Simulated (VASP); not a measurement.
A run of VASP 6.6.1:

The input INCAR:

```
ALGO = Normal
EDIFF = 1E-6
ENCUT = 520
GGA = PE
ISIF = 2
ISMEAR = 0
LASPH = T
LCHARG = T
LELF = T
LREAL = F
LVHAR = T
LWAVE = F
NBANDS = 26
NELM = 80
PREC = Accurate
SIGMA = 0.1
```

Contents of KPOINTS:

```
k-points
0
Gamma
  10 10 10
```

POSCAR

```
BAs
1.0
   -3.0733682003      3.0733682003      2.9287843590
    3.0733682003     -3.0733682003      2.9287843590
    3.0733682003      3.0733682003     -2.9287843590
B As
4 4
Direct
    0.7500000000      0.2500000000      0.5000000000
    0.2500000000      0.7500000000      0.5000000000
    0.2500000000      0.2500000000      0.0000000000
    0.7500000000      0.7500000000      0.0000000000
    0.6733494952      0.1733494952      0.8466989903
    0.1733494952      0.3266505048      0.5000000000
    0.3266505048      0.8266505048      0.1533010097
    0.8266505048      0.6733494952      0.5000000000
```

Potentials or basis: VASP PAW PBE potentials, release 64 (B, As).

Launch:

```bash
$ cat potpaw_PBE.64/B/POTCAR potpaw_PBE.64/As/POTCAR > POTCAR
$ mpirun -np 1 vasp_std > vasp.out
```

Hardware: 1 thread of AMD EPYC 9R45 96-Core Processor (Zen 5), on a shared host.

Task: How long does it take, and how much memory?

Result: Wall time 2.6 min on 1 thread of AMD EPYC 9R45 96-Core Processor (Zen 5), with other jobs on the host, peak memory 0.36 GiB. Counts: scf iterations 13, k points 102.
